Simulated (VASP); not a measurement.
# Si7N (R-3m) in VASP: a series of runs

Si7N is run at these levels: PBE, r2SCAN; tasks: single point.

All numbers are computed with VASP 6.6.1; they aren't measurements. Logs are shortened: lines on timing, memory, paths and dates and some standing lists are left out, and cuts for length are marked.

## Step 1: The cell of the first run

The structure is trigonal, space group R-3m (No. 166). The conventional cell has a = 7.197 Å, b = 7.197 Å, c = 19.440 Å, α = 90.00°, β = 90.00°, γ = 120.00°. Within 3.0 Å of Si (site symmetry 3m) lie 4 Si at 2.28 to 2.36 Å. Si (site symmetry m) has 4 Si at 2.28 to 2.38 Å within 3.0 Å. Si (site symmetry m) has 1 N at 1.84 Å and 3 Si at 2.36 to 2.38 Å within 2.4 Å. Within 2.4 Å of N (site symmetry 3m) lie 3 Si at 1.84 Å.

## Step 2: Single point, PBE

INCAR

```
ALGO     = Normal         # electronic algorithm
EDIFF    = 1E-6           # SCF threshold, eV
ENCUT    = 520            # plane-wave cutoff, eV
GGA      = PE             # functional
ISIF     = 2              # what is computed and relaxed
ISMEAR   = 0              # smearing method
LASPH    = True           # aspherical terms in the spheres
LCHARG   = False          # write CHGCAR
LREAL    = Auto         
LWAVE    = False          # write WAVECAR
NBANDS   = 47             # bands
NELM     = 100            # most SCF steps
PREC     = Accurate       # precision mode
SIGMA    = 0.1            # smearing width, eV
```

KPOINTS

```
k-points
0
Gamma
  6 6 6
```

POSCAR

```
Si7N
1.0
    3.5983217959      2.0774920575      6.4801084160
   -3.5983217959      2.0774920575      6.4801084160
    0.0000000000     -4.1549841150      6.4801084161
Si N
14 2
Direct
    0.4394146817      0.4394146817      0.4394146817
    0.5605853183      0.5605853183      0.5605853183
    0.4370318425      0.9439686300      0.4370318425
    0.5629681575      0.0560313700      0.5629681575
    0.5629681575      0.5629681575      0.0560313700
    0.4370318425      0.4370318425      0.9439686300
    0.9609626460      0.9609626460      0.4000735537
    0.4000735537      0.9609626460      0.9609626460
    0.9609626460      0.4000735537      0.9609626460
    0.5999264463      0.0390373540      0.0390373540
    0.0390373540      0.0390373540      0.5999264463
    0.0390373540      0.5999264463      0.0390373540
    0.9439686300      0.4370318425      0.4370318425
    0.0560313700      0.5629681575      0.5629681575
    0.0948857577      0.0948857577      0.0948857577
    0.9051142423      0.9051142423      0.9051142423
```

Potentials or basis: VASP PAW PBE potentials, release 64 (Si, N).

Started as:

```
> cat potpaw_PBE.64/Si/POTCAR potpaw_PBE.64/N/POTCAR > POTCAR
> mpirun -np 1 vasp_std > vasp.out
```

OUTCAR:

```text
EDIFF = 1E-6
   ENCUT = 520
   GGA = PE
   ISIF = 2
   ISMEAR = 0
   LASPH = True
   LREAL = Auto
   NELM = 100
   PREC = Accurate

 ion  position               nearest neighbor table
   1  0.439  0.439  0.439-   4 2.28  14 2.28   5 2.28   2 2.36
   2  0.561  0.561  0.561-   3 2.28  13 2.28   6 2.28   1 2.36
   3  0.437  0.944  0.437-   2 2.28   4 2.36  11 2.38  10 2.38
   4  0.563  0.056  0.563-   1 2.28   3 2.36   7 2.38   8 2.38
   5  0.563  0.563  0.056-   1 2.28   6 2.36   8 2.38   9 2.38
   6  0.437  0.437  0.944-   2 2.28   5 2.36  10 2.38  12 2.38
   7  0.961  0.961  0.400-  15 1.84  11 2.36  14 2.38   4 2.38
   8  0.400  0.961  0.961-  15 1.84  10 2.36   5 2.38   4 2.38
   9  0.961  0.400  0.961-  15 1.84  12 2.36   5 2.38  14 2.38
  10  0.600  0.039  0.039-  16 1.84   8 2.36   6 2.38   3 2.38
  11  0.039  0.039  0.600-  16 1.84   7 2.36  13 2.38   3 2.38
  12  0.039  0.600  0.039-  16 1.84   9 2.36   6 2.38  13 2.38
  13  0.944  0.437  0.437-   2 2.28  14 2.36  11 2.38  12 2.38
  14  0.056  0.563  0.563-   1 2.28  13 2.36   7 2.38   9 2.38
  15  0.095  0.095  0.095-   8 1.84   9 1.84   7 1.84
  16  0.905  0.905  0.905-  10 1.84  12 1.84  11 1.84

  LATTYP: Found a trigonal (rhomboedric) cell.
 ALAT       =     7.6977722803
 COS(alpha) =     0.5629814460

  Lattice vectors:

 A1 = (   3.5983217959,   2.0774920575,   6.4801084160)
 A2 = (  -3.5983217959,   2.0774920575,   6.4801084160)
 A3 = (   0.0000000000,  -4.1549841150,   6.4801084161)

Analysis of symmetry for initial positions (statically):
=====================================================================
 Subroutine PRICEL returns:
 Original cell was already a primitive cell.

 Routine SETGRP: Setting up the symmetry group for a
 trigonal (rhombohedral) supercell.

 Subroutine GETGRP returns: Found 12 space group operations
 (whereof 12 operations were pure point group operations)
 out of a pool of 12 trial point group operations.

The static configuration has the point symmetry D_3d.

Analysis of symmetry for dynamics (positions and initial velocities):
=====================================================================
 Subroutine PRICEL returns:
 Original cell was already a primitive cell.

 Routine SETGRP: Setting up the symmetry group for a
 trigonal (rhombohedral) supercell.

 Subroutine GETGRP returns: Found 12 space group operations
 (whereof 12 operations were pure point group operations)
 out of a pool of 12 trial point group operations.

The dynamic configuration has the point symmetry D_3d.

 Subroutine INISYM returns: Found 12 space group operations
 (whereof 12 operations are pure point group operations),
 and found     1 'primitive' translations

----------------------------------------------------------------------------------------

                                     Primitive cell

  volume of cell :     290.6517

  direct lattice vectors                    reciprocal lattice vectors
     3.598321796  2.077492058  6.480108416     0.138953665  0.080224936  0.051439469
    -3.598321796  2.077492058  6.480108416    -0.138953665  0.080224936  0.051439469
     0.000000000 -4.154984115  6.480108416     0.000000000 -0.160449871  0.051439469

  length of vectors
     7.697772280  7.697772280  7.697772280     0.168493858  0.168493858  0.168493858

  position of ions in fractional coordinates (direct lattice)
     0.439414682  0.439414682  0.439414682
     0.560585318  0.560585318  0.560585318
     0.437031842  0.943968630  0.437031842
     0.562968158  0.056031370  0.562968158
     0.562968158  0.562968158  0.056031370
     0.437031842  0.437031842  0.943968630
[... 8 lines left out ...]
     0.094885758  0.094885758  0.094885758
     0.905114242  0.905114242  0.905114242

  ion indices of the primitive-cell ions
   primitive index   ion index
                 1           1
                 2           2
                 3           3
                 4           4
                 5           5
                 6           6
[... 8 lines left out ...]
                15          15
                16          16

----------------------------------------------------------------------------------------

 KPOINTS: k-points

Automatic generation of k-mesh.
 Grid dimensions read from file:
 generate k-points for:    6    6    6

 Generating k-lattice:

  Cartesian coordinates                     Fractional coordinates (reciprocal lattice)
     0.023158944  0.013370823  0.008573245     0.166666667  0.000000000  0.000000000
    -0.023158944  0.013370823  0.008573245     0.000000000  0.166666667  0.000000000
     0.000000000 -0.026741645  0.008573245     0.000000000  0.000000000  0.166666667

  Length of vectors
     0.028082310  0.028082310  0.028082310

  Shift w.r.t. Gamma in fractional coordinates (k-lattice)
     0.000000000  0.000000000  0.000000000

 Subroutine IBZKPT returns following result:
 ===========================================

 Found     32 irreducible k-points:

 Following reciprocal coordinates:
            Coordinates               Weight
  0.000000  0.000000  0.000000      1.000000
  0.166667  0.000000  0.000000      6.000000
  0.333333  0.000000  0.000000      6.000000
  0.500000  0.000000  0.000000      3.000000
  0.166667  0.166667  0.000000      6.000000
  0.333333  0.166667  0.000000     12.000000
[... 16 lines left out ...]
  0.500000  0.500000  0.166667      6.000000
 -0.333333  0.500000  0.166667     12.000000
 [... further k-points ...]
   k-points           NKPTS =     32   k-points in BZ     NKDIM =     32   number of bands    NBANDS=     47
   number of dos      NEDOS =    301   number of ions     NIONS =     16
   total plane-waves  NPLWV = 216000
   dimension x,y,z NGX =    60 NGY =   60 NGZ =   60
   dimension x,y,z NGXF=   120 NGYF=  120 NGZF=  120
   ions per type =              14   2
   NGX,Y,Z   is equivalent  to a cutoff of  12.96, 12.96, 12.96 a.u.
   NGXF,Y,Z  is equivalent  to a cutoff of  25.92, 25.92, 25.92 a.u.
 SYSTEM =  unknown system
   PREC   = accura    normal or accurate (medium, high low for compatibility)
   ISTART =      0    job   : 0-new  1-cont  2-samecut
   ICHARG =      2    charge: 1-file 2-atom 10-const
   ISPIN  =      1    spin polarized calculation?
   LNONCOLLINEAR =      F non collinear calculations
   LSORBIT =      F    spin-orbit coupling
   LASPH  =      T    aspherical Exc in radial PAW
   ENCUT  =  520.0 eV  38.22 Ry    6.18 a.u.  14.31 14.31 14.31*2*pi/ulx,y,z
   NELM   =    100;   NELMIN=  2; NELMDL= -5     # of ELM steps
   EDIFF  = 0.1E-05   stopping-criterion for ELM
   LREAL  =      T    real-space projection
   EDIFFG = 0.1E-04   stopping-criterion for IOM
   NSW    =      0    number of steps for IOM
[... 5 lines left out ...]
   TEBEG  =    0.0;   TEEND  =   0.0 temperature during run
   PSTRESS=    0.0 pullay stress
   NELECT =      66.0000    total number of electrons
   NUPDOWN=      -1.0000    fix difference up-down
   EMIN   =  10.00;   EMAX   =-10.00  energy-range for DOS
   EFERMI =   0.00;   METHOD = LEGACY
   ISMEAR =     0;   SIGMA  =   0.10  broadening in eV -4-tet -1-fermi 0-gaus
   EFERMI_NEDOS =   21; number of points for ismear=-14 and -15
   IALGO  =     38    algorithm
   IMIX   =      4    mixing-type and parameters
     AMIX     =   0.40;   BMIX     =  1.00
     AMIX_MAG =   1.60;   BMIX_MAG =  1.00
  volume/ion in A,a.u.               =      18.17       122.59
  Fermi-wavevector in a.u.,A,eV,Ry     =   0.998769  1.887400 13.572357  0.997540
  Thomas-Fermi vector in A             =   2.131015
   LORBIT       =      0    0 simple, 1 ext, 2 COOP (PROOUT), +10 PAW based schemes
   GGA     = PE    functional components
   LHFCALC =     F    Hartree Fock is set to
   AEXX    =    0.0000 exact exchange contribution
   IVDW    =     0    specifies the selected vdW correction
   LEPSILON=     F    determine dielectric tensor
   LRPA    =     F    only Hartree local field effects (RPA)
 non-spin polarized calculation
 Gauss-broadening in eV      SIGMA  =   0.10
  energy-cutoff  :      520.00
  volume of cell :      290.65
 maximum number of plane-waves:      7909
 NGX is ok and might be reduce to    60

 number of electron      65.9999999 magnetization

 Free energy of the ion-electron system (eV)
  ---------------------------------------------------
  ext. energy  EPLUGINS =         0.00000000
  ---------------------------------------------------
  free energy    TOTEN  =       -92.18798078 eV

  energy without entropy =      -92.17927831  energy(sigma->0) =      -92.18362955

 E-fermi :   6.0816     XC(G=0):  -9.5569

 val. band max:        6.0320668027   @ k =   0.5000   0.1667   0.1667
 cond. band min:       6.1042065886   @ k =   0.3333   0.0000   0.0000
 fundamental gap:      0.0721397859
 Fermi energy:         6.0815511292

 k-point     1 :       0.0000    0.0000    0.0000
  band No.  band energies     occupation
      1     -10.2488      2.00000
      2     -10.0506      2.00000
      3      -5.4588      2.00000
      4      -3.7952      2.00000
      5      -3.7952      2.00000
      6      -3.5031      2.00000
[... 37 lines left out ...]
     44       8.6454      0.00000
     45       8.9663      0.00000

 k-point     2 :       0.1667    0.0000    0.0000
  band No.  band energies     occupation
      1     -10.2363      2.00000
      2     -10.0582      2.00000
      3      -5.4315      2.00000
      4      -4.0049      2.00000
      5      -3.8002      2.00000
      6      -3.4933      2.00000
[... 37 lines left out ...]
     44       8.9488      0.00000
     45       9.1017      0.00000

 k-point     3 :       0.3333    0.0000    0.0000
  band No.  band energies     occupation
      1     -10.2071      2.00000
      2     -10.0777      2.00000
      3      -5.3700      2.00000
      4      -4.2660      2.00000
      5      -3.7934      2.00000
      6      -3.6173      2.00000
[... 997 lines left out ...]
     44       9.7690      0.00000
     45      10.0849      0.00000

 k-point    24 :      -0.3333    0.5000    0.1667
  band No.  band energies     occupation
      1     -10.1402      2.00000
      2     -10.1394      2.00000
      3      -4.8862      2.00000
      4      -4.7956      2.00000
      5      -4.3316      2.00000
      6      -3.7019      2.00000
[... 37 lines left out ...]
     44       9.9695      0.00000
     45      10.1801      0.00000

 [... further k-points ...]

 [bands above 45 left out]

------------------------ aborting loop because EDIFF is reached ----------------------------------------

  FORCE on cell =-STRESS in cart. coord.  units (eV):
  Direction    XX          YY          ZZ          XY          YZ          ZX
  --------------------------------------------------------------------------------------
  -------------------------------------------------------------------------------------
  Total       -0.1845258     -0.1845258     -0.1830582      0.0000000      0.0000000      0.0000000
  in kB       -1.0171728     -1.0171728     -1.0090830      0.0000000      0.0000000      0.0000000
  external PRESSURE =      -1.0144762 kB  Pullay stress =       0.0000000 kB

 VOLUME and BASIS-vectors are now :
 -----------------------------------------------------------------------------
  energy-cutoff  :      520.00
  volume of cell :      290.65
      direct lattice vectors                 reciprocal lattice vectors
     3.598321796  2.077492058  6.480108416     0.138953665  0.080224936  0.051439469
    -3.598321796  2.077492058  6.480108416    -0.138953665  0.080224936  0.051439469
     0.000000000 -4.154984115  6.480108416     0.000000000 -0.160449871  0.051439469

 POSITION                                       TOTAL-FORCE (eV/Angst)
 -----------------------------------------------------------------------------------
      0.00000      0.00000      8.54236        -0.000000     -0.000000      0.001402
      0.00000      0.00000     10.89796        -0.000000     -0.000000     -0.001402
     -1.82412      1.05316     11.78105         0.005913     -0.003414      0.002036
      1.82412     -1.05316      7.65928        -0.005913      0.003414     -0.002036
      0.00000      2.10631      7.65928        -0.000000     -0.006828     -0.002036
      0.00000     -2.10631     11.78105        -0.000000      0.006828      0.002036
[... 8 lines left out ...]
      0.00000      0.00000      1.84461        -0.000000     -0.000000      0.004675
      0.00000      0.00000     17.59572        -0.000000     -0.000000     -0.004675
 -----------------------------------------------------------------------------------
    total drift:                               -0.000000     -0.000000      0.000000

  FREE ENERGIE OF THE ION-ELECTRON SYSTEM (eV)
  ---------------------------------------------------
  free  energy   TOTEN  =       -92.1879807783 eV

  energy  without entropy=      -92.1792783129  energy(sigma->0) =      -92.18362955
```

Run time: 11 min. Hardware: 1 thread of AMD EPYC 9R45 (Zen 5), shared host; peak memory 0.58 GiB.

Results:

```yaml
Free_energy: -92.1880 eV
Pressure: -0.1 GPa
Largest_force: 0.010 eV/Å
Band_gap_on_the_k_mesh: zero (bands 33 and 34 overlap by 0.77 eV)
```

Forces on the atoms (eV/Å):
```
Si   0.000  0.000  0.001
Si   0.000  0.000 -0.001
Si   0.006 -0.003  0.002
Si  -0.006  0.003 -0.002
Si   0.000 -0.007 -0.002
Si   0.000  0.007  0.002
Si   0.000 -0.010 -0.001
Si   0.009  0.005 -0.001
Si  -0.009  0.005 -0.001
Si  -0.009 -0.005  0.001
Si   0.000  0.010  0.001
Si   0.009 -0.005  0.001
Si  -0.006 -0.003  0.002
Si   0.006  0.003 -0.002
N    0.000  0.000  0.005
N    0.000  0.000 -0.005
```

Levels at points of the mesh, in eV from the Fermi level:
```
           k point  band 29  band 30  band 31  band 32  band 33  band 34  band 35  band 36  band 37  band 38
(0.00, 0.00, 0.00)    -0.87    -0.79    -0.36    -0.24     0.40     0.40     0.49     0.49     0.92     0.98
(0.50, 0.00, 0.00)    -1.85    -1.36    -0.81    -0.77    -0.06     0.96     0.99     1.16     1.75     1.83
(0.50, 0.50, 0.00)    -1.62    -1.26    -1.21    -0.86    -0.80     0.53     1.32     1.81     1.98     2.35
(0.50, 0.50, 0.50)    -1.66    -0.75    -0.43    -0.43    -0.37    -0.37     1.49     1.70     1.70     2.17
```

## Step 3: Single point, PBE (19.26 Å³/atom)

This run uses another cell than the first one, of 19.26 Å³/atom.

INCAR

```
ALGO = Normal
EDIFF = 1E-6
ENCUT = 520
GGA = PE
ISIF = 2
ISMEAR = 0
LASPH = True
LCHARG = False
LREAL = Auto
LWAVE = False
NBANDS = 47
NELM = 100
PREC = Accurate
SIGMA = 0.1
```

KPOINTS is that of step 2.

POSCAR

```
Si7N
1.0
    3.6627637913      2.1146976609      6.6293402790
   -3.6627637913      2.1146976609      6.6293402790
    0.0000000000     -4.2293953218      6.6293402790
Si N
14 2
Direct
    0.4393261837      0.4393261837      0.4393261837
    0.5606738163      0.5606738163      0.5606738163
    0.4377651658      0.9421639867      0.4377651658
    0.5622348342      0.0578360133      0.5622348342
    0.5622348342      0.5622348342      0.0578360133
    0.4377651658      0.4377651658      0.9421639867
    0.9616681483      0.9616681483      0.4000022726
    0.4000022726      0.9616681483      0.9616681483
    0.9616681483      0.4000022726      0.9616681483
    0.5999977274      0.0383318517      0.0383318517
    0.0383318517      0.0383318517      0.5999977274
    0.0383318517      0.5999977274      0.0383318517
    0.9421639867      0.4377651658      0.4377651658
    0.0578360133      0.5622348342      0.5622348342
    0.0968568580      0.0968568580      0.0968568580
    0.9031431420      0.9031431420      0.9031431420
```

Potentials or basis: VASP PAW PBE potentials, release 64 (Si, N).

Started as:

```
> cat potpaw_PBE.64/Si/POTCAR potpaw_PBE.64/N/POTCAR > POTCAR
> mpirun -np 1 vasp_std > vasp.out
```

Wall time 9.8 min (1 thread of AMD EPYC 9R45 (Zen 5), shared host); peak memory 0.6 GiB.

It converged, with:

```
Free energy            : -91.9029 eV
Pressure               : -4.9 GPa
Largest force          : 0.005 eV/Å
Band gap on the k mesh : zero (bands 33 and 34 overlap by 0.72 eV)
```

Forces in eV/Å, atoms in the order of the input:
```
Si   0.000  0.000 -0.001
Si   0.000  0.000  0.001
Si   0.004 -0.002 -0.001
Si  -0.004  0.002  0.001
Si   0.000 -0.005  0.001
Si   0.000  0.005 -0.001
Si   0.000 -0.004 -0.001
Si   0.003  0.002 -0.001
Si  -0.003  0.002 -0.001
Si  -0.003 -0.002  0.001
Si   0.000  0.004  0.001
Si   0.003 -0.002  0.001
Si  -0.004 -0.002 -0.001
Si   0.004  0.002  0.001
N    0.000  0.000  0.005
N    0.000  0.000 -0.005
```

Levels at points of the mesh, in eV from the Fermi level:
```tsv
k point	band 29	band 30	band 31	band 32	band 33	band 34	band 35	band 36	band 37	band 38
(0.00, 0.00, 0.00)	-0.82	-0.72	-0.32	-0.31	0.37	0.37	0.54	0.54	1.02	1.10
(0.50, 0.00, 0.00)	-1.76	-1.27	-0.72	-0.72	-0.06	0.85	1.04	1.20	1.71	1.83
(0.50, 0.50, 0.00)	-1.54	-1.19	-1.11	-0.79	-0.75	0.61	1.35	1.77	1.93	2.35
(0.50, 0.50, 0.50)	-1.51	-0.67	-0.39	-0.39	-0.35	-0.35	1.52	1.72	1.72	2.16
```

Caveat: the cell stands under tension.

(Continued in part 2 of 2.)

The gap in the log of VASP goes by the Fermi energy; the results here count the filled bands.